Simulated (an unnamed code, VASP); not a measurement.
# RbBr3 in VASP and in the unnamed code

```
CELL_PARAMETERS angstrom
-2.25857 2.25857 6.43700
2.25857 -2.25857 6.43700
2.25857 2.25857 -6.43700
ATOMIC_POSITIONS crystal
Rb 0.00000 0.00000 0.00000
Br 0.75000 0.25000 0.50000
Br 0.25000 0.75000 0.50000
Br 0.50000 0.50000 0.00000
```

Alike in both runs: task single point; functional PBE; k mesh 14 × 14 × 14; occupations fermi-dirac, width 0.2 eV; no spin polarisation.

|  | VASP | unnamed code |
| --- | --- | --- |
| version | VASP 6.6.1 | unnamed code |
| potentials or method | VASP PAW PBE potentials, release 64 (Rb_sv, Br) | scalar-relativistic, plane waves, PAW |
| plane-wave cutoff (eV) | 500 | 420 |
| valence electrons in the cell | 30 | 30 |

|  | VASP | unnamed code | unnamed code less VASP |
| --- | --- | --- | --- |
| gap on the k mesh at the Fermi level (eV) | none | none | - |
| pressure (GPa) | 1.2 | 1.1 | -0.03 |
| traceless stress, the component that is largest in VASP (GPa) | -0.16 | -0.13 | +0.024 |

A gap of «none» marks a metal or a gap that the smearing closes. The functional is the same, so the differences come from potentials, cutoffs and numerics.
